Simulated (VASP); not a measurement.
Crystal: AlSn.

```
Sn Al
1.0
     4.19811    0.00000    0.00000
    -2.09905    3.63567    0.00000
     0.00000    0.00000    3.30685
Sn Al
1 1
Direct
  0.33333 0.66667 0.50000
  0.00000 0.00000 0.00000
```

Base run:

| Quantity | Value |
| --- | --- |
| Program | VASP 6.6.1 |
| Functional | PBE |
| Potentials or basis | VASP PAW PBE potentials, release 64 (Sn_d, Al) |
| Cutoff | 500 eV |
| k mesh | 7 × 7 × 8 |
| Occupations | gaussian, width 0.024 eV |
| Spin | no spin polarisation |

Its results: band gap on the k mesh zero (an odd number of electrons rules out a gap without spin polarisation); pressure 0.2 GPa.

Task: The run is repeated on the same cell with these changes: k mesh from 7 × 7 × 8 to 6 × 6 × 7; occupations from gaussian, width 0.024 eV to fermi-dirac, width 0.05 eV. What comes out?

Result: Band gap on the k mesh zero (an odd number of electrons rules out a gap without spin polarisation); pressure -0.3 GPa.

Caveats: spin-orbit coupling is left out, which moves the levels of the heavy elements.

Timing: of two timed runs behind this (PBE single point; inputs of 2 atoms), the shorter needed 8.7 s of wall time and the longer 20 s, on one MPI rank of Intel Xeon 8481C. Launch command: `mpirun -np 1 vasp_std > vasp.out`. The hosts were shared with other jobs.
